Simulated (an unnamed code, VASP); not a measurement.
Two plane-wave programs on BN

INCAR

```
ALGO = Normal
EDIFF = 1E-6
ENCUT = 600
GGA = PS
GGA_COMPAT = False
ISIF = 2
ISMEAR = 0
LASPH = True
LCHARG = False
LREAL = False
LWAVE = False
NBANDS = 36
NELM = 120
PREC = Accurate
SIGMA = 0.05
```

The input KPOINTS:

```
k-points
0
Gamma
  10 10 2
```

Contents of POSCAR:

```
BN
1.0
   -2.5410113134      0.0000000000      0.0000000000
   -1.2705056567     -2.2005803487      0.0000000000
   -1.5882591214     -0.9169818313     12.6098865131
B N
6 6
Direct
    0.5712238935      0.5712238935      0.2290443320
    0.4323238935      0.4323238935      0.5623776653
    0.2934238935      0.2934238935      0.8957109987
    0.3073405602      0.3073405602      0.0623776653
    0.1684405602      0.1684405602      0.3957109987
    0.0295405602      0.0295405602      0.7290443320
    0.6232372198      0.6232372198      0.1042223347
    0.4843372198      0.4843372198      0.4375556680
    0.3454372198      0.3454372198      0.7708890013
   -0.0573461135     -0.0573461135      0.9375556680
    0.2204538865      0.2204538865      0.2708890013
    0.0815538865      0.0815538865      0.6042223347
```

Input for the unnamed code:

```yaml
crystal:
  lattice:
    - [-2.5410113134, 0.0, 0.0]
    - [-1.2705056567, -2.2005803487, 0.0]
    - [-1.5882591214, -0.9169818313, 12.6098865131]
  atoms:
    - { symbol: B, position: [0.5712238935, 0.5712238935, 0.229044332] }
    - { symbol: B, position: [0.4323238935, 0.4323238935, 0.5623776653] }
    - { symbol: B, position: [0.2934238935, 0.2934238935, 0.8957109987] }
    - { symbol: B, position: [0.3073405602, 0.3073405602, 0.0623776653] }
    - { symbol: B, position: [0.1684405602, 0.1684405602, 0.3957109987] }
    - { symbol: B, position: [0.0295405602, 0.0295405602, 0.729044332] }
    - { symbol: "N", position: [0.6232372198, 0.6232372198, 0.1042223347] }
    - { symbol: "N", position: [0.4843372198, 0.4843372198, 0.437555668] }
    - { symbol: "N", position: [0.3454372198, 0.3454372198, 0.7708890013] }
    - { symbol: "N", position: [-0.0573461135, -0.0573461135, 0.937555668] }
    - { symbol: "N", position: [0.2204538865, 0.2204538865, 0.2708890013] }
    - { symbol: "N", position: [0.0815538865, 0.0815538865, 0.6042223347] }
basis:
  ecutwfc: 420
kpoints:
  mp_grid: { grid: [10, 10, 2] }
hamiltonian:
  xc: pbesol
scf:
  occupations: { method: gaussian, width: 0.05 }
output:
  forces: true
  stress: true
  eigenvalues: true
  write_density: true
  write_potential: true
  elf: true
  volumetric_format: npy
```

Alike in both runs: task single point; functional PBEsol; k mesh 10 × 10 × 2; occupations gaussian, width 0.05 eV; no spin polarisation.

```csv
,VASP,unnamed code
version,VASP 6.6.1,unnamed code
potentials or method,"VASP PAW PBE potentials, release 64 (B, N)","scalar-relativistic, plane waves, PAW"
plane-wave cutoff (eV),600,420
valence electrons in the cell,48,48
```

VASP gave:

```
gap on the k mesh at the Fermi level (eV)                     : 2.67
least direct gap on the mesh (eV)                             : 3.88
pressure (GPa)                                                : 0.4
traceless stress, the component that is largest in VASP (GPa) : 8.04
rms of the force components (eV/Å)                            : 0.364
```

**Question.** Estimate the unnamed code's values.

**Answer.** gap on the k mesh at the Fermi level (eV): 2.67; least direct gap on the mesh (eV): 3.89; pressure (GPa): 0.0; traceless stress, the component that is largest in VASP (GPa): 8.15; rms of the force components (eV/Å): 0.367.

VASP's potentials were made for PBE, not for PBEsol. Atom by atom the forces differ by 0.006 eV/Å (rms over components).

Cost of the runs:

|  | unnamed code | VASP |
| --- | --- | --- |
| wall time | 4.1 s | not given |
| run on | 2 threads | 1 core |
| processor | Intel Xeon 6975P-C (Granite Rapids) | Intel Xeon 6975P-C (Granite Rapids) |
| launch command | `dft run input.yaml --threads 2 --pin off --max-ram 5120MiB --backend cpu --events-out ev --progress --plain --runs-dir out` | `mpirun -np 1 vasp_std > vasp.out` |

Each run was timed once on a shared host, so it is rough. A time includes anything else that the run computed. The unnamed code was a development build.
